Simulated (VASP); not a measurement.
Write the native input for VASP 6.6.1 that does the following.

```
Task                   : relaxation of shape and atoms at fixed volume
Functional             : PBE
Potentials or basis    : VASP PAW PBE potentials, release 64 (Co)
Cutoff                 : 600 eV
k mesh                 : 17 × 17 × 10
Occupations            : fermi-dirac, width 0.05 eV
Spin                   : no spin polarisation
Dipole correction      : no
Further INCAR settings : ALGO = Normal; EDIFF = 1e-06; IBRION = 2; EDIFFG = -0.005; NSW = 50; ISIF = 4
```

The structure of Co lies in POSCAR:

```
Co
1.0
    2.2596403703      0.0000000000      0.0000000000
   -1.1298201852      1.9569059641      0.0000000000
    0.0000000000      0.0000000000      3.6452249489
Co
2
Direct
    0.3333333333      0.6666666667      0.2500000000
    0.6666666667      0.3333333333      0.7500000000
```

The input as run:

INCAR

```
SYSTEM = Co
ALGO = Normal ; EDIFF = 1E-6
EDIFFG = -0.005 ; ENCUT = 600
GGA = PE ; IBRION = 2
ISIF = 4 ; ISMEAR = -1
LASPH = .True. ; LCHARG = .False.
LREAL = .False. ; LWAVE = .False.
NELM = 60 ; NSW = 50
PREC = Accurate ; SIGMA = 0.05
```

KPOINTS

```
k-points
0
Gamma
  17 17 10
  0 0 0
```

Potentials or basis: VASP PAW PBE potentials, release 64 (Co).

Command:

```sh
$ cat potpaw_PBE.64/Co/POTCAR > POTCAR
$ mpirun -np 1 vasp_std > vasp.out
```

Results of the run:

```json
{"Energy gained by relaxing": "0.1 meV/atom", "Ionic steps": "3", "Pressure after relaxing": "110.1 GPa", "Band gap on the k mesh": "zero (band 9 reaches 15.93 eV, above the bottom of band 10 at 13.74 eV)"}
```

Caveat: the run has no spin polarisation.

It took 43 s on 1 thread of Intel(R) Xeon(R) 6975P-C (Granite Rapids), with other jobs on the host, peak memory 0.16 GiB.
